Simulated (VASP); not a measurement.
# Si15SnC15 (a cell with a defect) (vacancy hop of C beside Sn) in VASP: a series of runs, part 2 of 3

VASP 6.6.1.

### 4 Single point, PBE

INCAR

```
SYSTEM = Si15SnC15
PREC = Accurate
ENCUT = 520
EDIFF = 1E-6
ISMEAR = -1
SIGMA = 0.01
LREAL = Auto
LASPH = .True.
NELM = 120
ALGO = Normal
ISIF = 2
LWAVE = .False.
LCHARG = .False.
GGA = PE
NBANDS = 88
NELECT = 132.0
GGA_COMPAT = .False.
```

KPOINTS

```
Automatic mesh
0
Gamma
  1 1 1
  0 0 0
```

POSCAR

```
Si15SnC15
1.0
    6.1879230300      0.0000000600      0.0000000000
   -3.0939615600      5.3588985100      0.0000000000
    0.0000000000      0.0000000000     10.1287833600
Si Sn C
15 1 15
Direct
    0.3307714623      0.1641105192      0.9421996629
   -0.0115500105     -0.0065593111      0.6948964714
    0.0039621968      0.0017656402      0.1837411814
    0.3307723250      0.6680324667      0.9421998490
    0.1577227628      0.8295467049      0.4374247027
   -0.0115496249      0.4963752134      0.6948949537
    0.0039602611      0.5035675488      0.1837414154
    0.8312225360      0.1662974008      0.9396922007
    0.6824646155      0.3186759174      0.4289297524
    0.4981883585     -0.0002226699      0.6914672617
    0.4970593457     -0.0007832490      0.1875921301
    0.8321384237      0.6667531096      0.9404285921
    0.6824662475      0.8651655806      0.4289287275
    0.4896059983      0.4954854706      0.7235390430
    0.5064233763      0.5038993528      0.1816275483
    0.2122189982      0.3567938661      0.4429638429
    0.3256564730      0.1612958876      0.7501734380
    0.1747514986      0.3380610907      0.2273014640
   -0.0018398173     -0.0016010971     -0.0035122309
    0.3256550218      0.6657239991      0.7501737395
    0.1642174057      0.8327941555      0.2502560287
   -0.0173452356      0.5114358037      0.5093604461
   -0.0018399963      0.5011318287     -0.0035119498
    0.8281629171      0.1647656421      0.7500974806
    0.6704708424      0.3340224839      0.2460535052
    0.4949275898     -0.0018497885      0.4998102926
    0.4975878085     -0.0005187771      0.0004090465
    0.8208022413      0.6610821698      0.7522545050
    0.6704730319      0.8378250764      0.2460521888
   -0.0173517355     -0.0274178088      0.5093622981
    0.5014284479      0.5013999316     -0.0036772974
```

Potentials or basis: VASP PAW PBE potentials, release 64 (Si, Sn_d, C).

On the command line:

```console
$ cat potpaw_PBE.64/Si/POTCAR potpaw_PBE.64/Sn_d/POTCAR potpaw_PBE.64/C/POTCAR > POTCAR
$ mpirun -np 1 vasp_gam > vasp.out
```

OUTCAR:

```text
SYSTEM = Si15SnC15
   PREC = Accurate
   ENCUT = 520
   EDIFF = 1E-6
   ISMEAR = -1
   LREAL = Auto
   LASPH = .True.
   NELM = 120
   ISIF = 2
   GGA = PE
   NELECT = 132.0

 ion  position               nearest neighbor table
   1  0.331  0.164  0.942-  19 1.87  27 1.87  31 1.89  17 1.95  14 2.84   3 3.01  15 3.03  11 3.05
                             4 3.07  12 3.08   8 3.09   8 3.10  10 3.10   2 3.10  12 3.11   4 3.12
   2  0.988  0.993  0.695-  24 1.86  28 1.87  30 1.88  17 1.89  12 3.04   8 3.05  10 3.05   6 3.08
                            14 3.10   1 3.10   6 3.11  14 3.12  10 3.13  16 3.22
   3  0.004  0.002  0.184-  18 1.86  21 1.89  29 1.90  19 1.90   1 3.01  13 3.03  12 3.05  11 3.06
                             8 3.06  15 3.08   7 3.08   7 3.11   5 3.11  15 3.11  11 3.13  16 3.25
   4  0.331  0.668  0.942-  23 1.87  27 1.87  31 1.89  20 1.95  14 2.84   7 3.01  15 3.03  11 3.05
                             1 3.07  12 3.08   8 3.09   8 3.10  10 3.10   6 3.10  12 3.11   1 3.12
   5  0.158  0.830  0.437-  22 1.86  30 1.86  21 1.90  26 1.91   9 3.06  13 3.06   7 3.11   3 3.11
                            16 3.11  16 3.11  11 3.12  13 3.14   9 3.14
   6  0.988  0.496  0.695-  24 1.86  28 1.87  22 1.88  20 1.89  12 3.04   8 3.05  10 3.05   2 3.08
                            14 3.10   4 3.10   2 3.11  14 3.12  10 3.13  16 3.22
   7  0.004  0.504  0.184-  18 1.86  21 1.89  25 1.90  23 1.90   4 3.01   9 3.03  12 3.05  11 3.06
                             8 3.06  15 3.08   3 3.08   3 3.11   5 3.11  15 3.11  11 3.13  16 3.25
   8  0.831  0.166  0.940-  23 1.88  19 1.88  27 1.89  24 1.92   6 3.05   2 3.05   7 3.06   3 3.06
                            10 3.08  11 3.08   4 3.09   1 3.09  12 3.09  12 3.09   1 3.10   4 3.10
   9  0.682  0.319  0.429-  22 1.82  25 1.86  26 1.87  13 2.81  11 2.99   7 3.03  16 3.04   5 3.06
                             5 3.14  16 3.17
  10  0.498  1.000  0.691-  24 1.87  17 1.89  20 1.89  26 1.94   6 3.05   2 3.05   8 3.08   4 3.10
                             1 3.10  14 3.11  14 3.11   6 3.13   2 3.13
  11  0.497  0.999  0.188-  29 1.89  25 1.89  21 1.89  27 1.90  13 2.99   9 2.99   1 3.05   4 3.05
                             3 3.06   7 3.06   8 3.08  15 3.09  15 3.09   5 3.12   7 3.13   3 3.13
  12  0.832  0.667  0.940-  31 1.86  23 1.87  19 1.87  28 1.91  14 2.86  15 3.00   2 3.04   6 3.04
                             7 3.05   3 3.05   4 3.08   1 3.08   8 3.09   8 3.09   1 3.11   4 3.11
  13  0.682  0.865  0.429-  30 1.82  29 1.86  26 1.87   9 2.81  11 2.99   3 3.03  16 3.04   5 3.06
                             5 3.14  16 3.17
  14  0.490  0.495  0.724-  28 1.80  20 1.81  17 1.81   1 2.84   4 2.84  12 2.86   2 3.10   6 3.10
                            10 3.11  10 3.11   2 3.12   6 3.12  16 3.21
  15  0.506  0.504  0.182-  18 1.84  31 1.88  25 1.90  29 1.90  12 3.00   4 3.03   1 3.03   3 3.08
                             7 3.08  16 3.08  11 3.09  11 3.09   7 3.11   3 3.11
  16  0.212  0.357  0.443-  22 2.18  30 2.18  18 2.19   9 3.04  13 3.04  15 3.08   5 3.11   5 3.11
                            13 3.17   9 3.17  14 3.21   6 3.22   2 3.22   3 3.25   7 3.25
  17  0.326  0.161  0.750-  14 1.81  10 1.89   2 1.89   1 1.95
  18  0.175  0.338  0.227-  15 1.84   3 1.86   7 1.86  16 2.19
  19  0.998  0.998  0.996-   1 1.87  12 1.87   8 1.88   3 1.90
  20  0.326  0.666  0.750-  14 1.81  10 1.89   6 1.89   4 1.95
  21  0.164  0.833  0.250-   7 1.89   3 1.89  11 1.89   5 1.90
  22  0.983  0.511  0.509-   9 1.82   5 1.86   6 1.88  16 2.18
  23  0.998  0.501  0.996-   4 1.87  12 1.87   8 1.88   7 1.90
  24  0.828  0.165  0.750-   6 1.86   2 1.86  10 1.87   8 1.92
  25  0.670  0.334  0.246-   9 1.86  11 1.89   7 1.90  15 1.90
  26  0.495  0.998  0.500-  13 1.87   9 1.87   5 1.91  10 1.94
  27  0.498  0.999  0.000-   1 1.87   4 1.87   8 1.89  11 1.90
  28  0.821  0.661  0.752-  14 1.80   6 1.87   2 1.87  12 1.91
  29  0.670  0.838  0.246-  13 1.86  11 1.89   3 1.90  15 1.90
  30  0.983  0.973  0.509-  13 1.82   5 1.86   2 1.88  16 2.18
  31  0.501  0.501  0.996-  12 1.86  15 1.88   4 1.89   1 1.89

  LATTYP: Found a hexagonal cell.
 ALAT       =     6.1879230300
 C/A-ratio  =     1.6368631786

[... 152 lines left out ...]
   total plane-waves  NPLWV = 184320
   dimension x,y,z NGX =    48 NGY =   48 NGZ =   80
   dimension x,y,z NGXF=    96 NGYF=   96 NGZF=  160
   ions per type =              15   1  15
   NGX,Y,Z   is equivalent  to a cutoff of  12.90, 12.90, 13.13 a.u.
   NGXF,Y,Z  is equivalent  to a cutoff of  25.79, 25.79, 26.26 a.u.
 SYSTEM =  Si15SnC15
   PREC   = accura    normal or accurate (medium, high low for compatibility)
   ISTART =      0    job   : 0-new  1-cont  2-samecut
   ICHARG =      2    charge: 1-file 2-atom 10-const
   ISPIN  =      1    spin polarized calculation?
   LNONCOLLINEAR =      F non collinear calculations
   LSORBIT =      F    spin-orbit coupling
   LASPH  =      T    aspherical Exc in radial PAW
   ENCUT  =  520.0 eV  38.22 Ry    6.18 a.u.  11.51 11.51 18.83*2*pi/ulx,y,z
   NELM   =    120;   NELMIN=  2; NELMDL= -5     # of ELM steps
   EDIFF  = 0.1E-05   stopping-criterion for ELM
   LREAL  =      T    real-space projection
   EDIFFG = 0.1E-04   stopping-criterion for IOM
   NSW    =      0    number of steps for IOM
   IBRION =     -1    ionic relax: 0-MD 1-quasi-New 2-CG
   NFREE  =      0    steps in history (QN), initial steepest desc. (CG)
   ISIF   =      2    stress and relaxation
   ISYM   =      2    0-nonsym 1-usesym 2-fastsym
   POTIM  = 0.5000    time-step for ionic-motion
   TEBEG  =    0.0;   TEEND  =   0.0 temperature during run
   PSTRESS=    0.0 pullay stress
   NELECT =     132.0000    total number of electrons
   NUPDOWN=      -1.0000    fix difference up-down
   EMIN   =  10.00;   EMAX   =-10.00  energy-range for DOS
   EFERMI =   0.00;   METHOD = LEGACY
   ISMEAR =    -1;   SIGMA  =   0.01  broadening in eV -4-tet -1-fermi 0-gaus
   EFERMI_NEDOS =   21; number of points for ismear=-14 and -15
   IALGO  =     38    algorithm
   IMIX   =      4    mixing-type and parameters
     AMIX     =   0.40;   BMIX     =  1.00
     AMIX_MAG =   1.60;   BMIX_MAG =  1.00
  volume/ion in A,a.u.               =      10.83        73.12
  Fermi-wavevector in a.u.,A,eV,Ry     =   1.199150  2.266065 19.564648  1.437961
  Thomas-Fermi vector in A             =   2.335020
   LORBIT       =      0    0 simple, 1 ext, 2 COOP (PROOUT), +10 PAW based schemes
   GGA     = PE    functional components
[... 5 lines left out ...]
 non-spin polarized calculation
  energy-cutoff  :      520.00
  volume of cell :      335.88
 maximum number of plane-waves:      4519
 NGX is ok and might be reduce to    48
   NGX = 23   NGY = 23   NGZ = 37

 number of electron     132.0000003 magnetization

 Free energy of the ion-electron system (eV)
  ---------------------------------------------------
  ext. energy  EPLUGINS =         0.00000000
  ---------------------------------------------------
  free energy    TOTEN  =      -228.64759099 eV

  energy without entropy =     -228.64759099  energy(sigma->0) =     -228.64759099

 E-fermi :   8.4619     XC(G=0): -11.1624

 val. band max:        8.1946657659   @ k =   0.0000   0.0000   0.0000
 cond. band min:      10.4441665638   @ k =   0.0000   0.0000   0.0000
 fundamental gap:      2.2495007979
 Fermi energy:         8.4619374617

 k-point     1 :       0.0000    0.0000    0.0000
  band No.  band energies     occupation
      1     -12.9043      2.00000
      2     -12.8466      2.00000
      3     -12.8223      2.00000
      4     -12.7767      2.00000
      5     -12.7459      2.00000
      6      -7.0423      2.00000
[... 70 lines left out ...]
     77      12.4116      0.00000
     78      12.4552      0.00000
 [bands above 78 left out]

------------------------ aborting loop because EDIFF is reached ----------------------------------------

  FORCE on cell =-STRESS in cart. coord.  units (eV):
  Direction    XX          YY          ZZ          XY          YZ          ZX
  --------------------------------------------------------------------------------------
  -------------------------------------------------------------------------------------
  Total       -5.2554408     -0.2064583    -20.7699530     -4.3725473     -2.1574010     -3.7367277
  in kB      -25.0692886     -0.9848389    -99.0759797    -20.8577462    -10.2911461    -17.8247856
  external PRESSURE =     -41.7100357 kB  Pullay stress =       0.0000000 kB

 VOLUME and BASIS-vectors are now :
 -----------------------------------------------------------------------------
  energy-cutoff  :      520.00
  volume of cell :      335.88
      direct lattice vectors                 reciprocal lattice vectors
     6.187923030  0.000000060  0.000000000     0.161605112  0.093302757  0.000000000
    -3.093961560  5.358898510  0.000000000    -0.000000002  0.186605511  0.000000000
     0.000000000  0.000000000 10.128783360     0.000000000  0.000000000  0.098728541

 POSITION                                       TOTAL-FORCE (eV/Angst)
 -----------------------------------------------------------------------------------
      1.53904      0.87945      9.54334        -0.000409      0.005674      0.007807
      3.04279      5.32375      7.03846         0.001296     -0.002159     -0.000255
      0.01905      0.00946      1.86107        -0.001643      0.003823      0.004291
     -0.02007      3.57992      9.54334         0.004709     -0.003191      0.007807
     -1.59061      4.44546      4.43058        -0.001605     -0.000927      0.007812
      4.58069      2.66002      7.03844        -0.001222      0.002202     -0.000255
[... 23 lines left out ...]
      3.07142      5.21197      5.15922         0.006184      0.001572      0.002165
      1.55149      2.68695     10.09154        -0.002471     -0.001426      0.003293
 -----------------------------------------------------------------------------------
    total drift:                                0.028598     -0.006042      0.044728

  FREE ENERGIE OF THE ION-ELECTRON SYSTEM (eV)
  ---------------------------------------------------
  free  energy   TOTEN  =      -228.6475909874 eV

  energy  without entropy=     -228.6475909874  energy(sigma->0) =     -228.64759099
```

Wall time 2.5 min (1 thread of Intel Xeon 8259CL, shared host); peak memory 0.41 GiB.

Results:

```yaml
Free_energy: -228.6476 eV
Largest_force: 0.016 eV/Å
```

Forces on the atoms (eV/Å):
```
Si   0.000  0.006  0.008
Si   0.001 -0.002  0.000
Si  -0.002  0.004  0.004
Si   0.005 -0.003  0.008
Si  -0.002 -0.001  0.008
Si  -0.001  0.002  0.000
Si   0.002 -0.003  0.004
Si   0.002  0.001  0.003
Si   0.009 -0.010 -0.001
Si  -0.001 -0.001  0.003
Si   0.000  0.000  0.004
Si  -0.006 -0.003  0.004
Si  -0.004  0.013 -0.001
Si  -0.001 -0.001  0.006
Si  -0.006 -0.004  0.003
Sn  -0.013 -0.007  0.007
C    0.003  0.003 -0.009
C   -0.007 -0.004 -0.014
C    0.001  0.002  0.001
C    0.004  0.001 -0.009
C    0.004  0.002 -0.006
C    0.004  0.005  0.002
C    0.002  0.000  0.001
C    0.006  0.004 -0.006
C   -0.009  0.007 -0.006
C   -0.006 -0.003  0.000
C    0.005  0.003 -0.006
C    0.004  0.002 -0.008
C    0.001 -0.011 -0.006
C    0.006  0.002  0.002
C   -0.002 -0.001  0.003
```

Caveat: the k points lie up to 1.17 Å⁻¹ apart; the cell carries a net charge on a neutralising background, which shifts energy and pressure; the cell is charged against a uniform background, so pressure and absolute levels hang on convention; spin-orbit coupling is left out, which moves the levels of the heavy elements.

### 5 Single point, PBE

INCAR

```
PREC     = Accurate       # precision mode
ENCUT    = 520            # plane-wave cutoff, eV
EDIFF    = 1E-6           # SCF threshold, eV
ISMEAR   = -1             # smearing method
SIGMA    = 0.01           # smearing width, eV
LREAL    = Auto         
LASPH    = T              # aspherical terms in the spheres
NELM     = 120            # most SCF steps
ALGO     = Normal         # electronic algorithm
ISIF     = 2              # what is computed and relaxed
LWAVE    = F              # write WAVECAR
LCHARG   = F              # write CHGCAR
GGA      = PE             # functional
NELECT   = 132.0        
NBANDS   = 88             # bands
GGA_COMPAT= F
```

KPOINTS

```
regular mesh
0
Gamma
  1 1 1
```

POSCAR

```
Si15SnC15
1.0
    6.1879230300      0.0000000600      0.0000000000
   -3.0939615600      5.3588985100      0.0000000000
    0.0000000000      0.0000000000     10.1287833600
Si Sn C
15 1 15
Direct
    0.3354975553      0.1680289295      0.9423372641
    0.0042222931      0.0093886831      0.7235101926
   -0.0042135976     -0.0074905318      0.1818208500
    0.3333034020      0.6675418415      0.9398181066
    0.1808982159      0.8162791255      0.4290169752
    0.0032409664      0.5104778519      0.6950616624
   -0.0039784130      0.4948354583      0.1839194239
    0.8315954705      0.1680294838      0.9423374615
    0.6700375687      0.3410126085      0.4375561055
    0.4998093947      0.0005562654      0.6915628216
    0.5003786732      0.0016977313      0.1877203740
    0.8329237220      0.6667797390      0.9405968774
    0.6344380280      0.8162802400      0.4290131248
    0.5063087669      0.5104774730      0.6950576145
    0.4978813325      0.4948330268      0.1839179429
    0.1428147674      0.2865555279      0.4431528290
    0.3384358872      0.1732113377      0.7502481522
    0.1616339164      0.3241815435      0.2274641404
   -0.0017212791     -0.0024984612     -0.0034774167
    0.3348217660      0.6705743677      0.7502535823
    0.1654613641      0.8282521085      0.2461709281
   -0.0118123308      0.5161431954      0.5095027524
   -0.0015538453      0.5006484066     -0.0034195617
    0.8338368246      0.1732122652      0.7502496331
    0.6667246726      0.3343832612      0.2504060863
    0.5013507580      0.0036438402      0.4999357593
    0.5001234633      0.0011821403      0.0005062800
    0.8387075679      0.6783354719      0.7523769370
    0.6618513882      0.8282563949      0.2461705332
    0.5270298834      0.5161484143      0.5094973223
    0.5012726488      0.5006512000     -0.0034187719
```

On the command line:

```console
$ cat potpaw_PBE.64/Si/POTCAR potpaw_PBE.64/Sn_d/POTCAR potpaw_PBE.64/C/POTCAR > POTCAR
$ mpirun -np 1 vasp_gam > vasp.out
```

It took 2.7 min on 1 thread of Intel Xeon 8259CL, shared host; peak memory 0.42 GiB.

The run converged. Its results:

```
Free energy   : -228.6478 eV
Largest force : 0.028 eV/Å
```

Forces on the atoms (eV/Å):
```
Si  -0.001  0.000  0.001
Si   0.001  0.010  0.013
Si   0.000  0.001 -0.009
Si   0.000  0.001  0.002
Si   0.011 -0.006  0.007
Si   0.000 -0.006 -0.005
Si   0.001 -0.003 -0.009
Si   0.001  0.000  0.001
Si   0.000 -0.005  0.017
Si   0.000  0.004  0.010
Si   0.000 -0.013 -0.002
Si  -0.002  0.009 -0.001
Si  -0.012 -0.005  0.008
Si   0.000 -0.006 -0.003
Si  -0.001 -0.003 -0.009
Sn  -0.005  0.016  0.004
C   -0.011 -0.008 -0.005
C   -0.002  0.003 -0.004
C    0.004 -0.003  0.005
C   -0.002 -0.003 -0.008
C   -0.002  0.016 -0.006
C   -0.011 -0.008 -0.003
C    0.006  0.005  0.013
C    0.011 -0.004 -0.006
C    0.004  0.005 -0.003
C    0.000  0.027 -0.006
C    0.004 -0.007  0.004
C   -0.001 -0.022 -0.005
C    0.003  0.016 -0.009
C    0.007 -0.008  0.000
C   -0.005  0.000  0.008
```

Levels at points of the mesh, in eV from the Fermi level:
| k point | band 63 | band 64 | band 65 | band 66 | band 67 | band 68 | band 69 | band 70 |
| --- | --- | --- | --- | --- | --- | --- | --- | --- |
| (0.00, 0.00, 0.00) | -0.70 | -0.54 | -0.30 | -0.27 | 1.98 | 2.09 | 2.10 | 2.27 |

Caveat: the k points lie up to 1.17 Å⁻¹ apart; the cell carries a net charge on a neutralising background, which shifts energy and pressure; the cell is charged against a uniform background, so pressure and absolute levels hang on convention; spin-orbit coupling is left out, which moves the levels of the heavy elements.

[end of part 2 of 3]
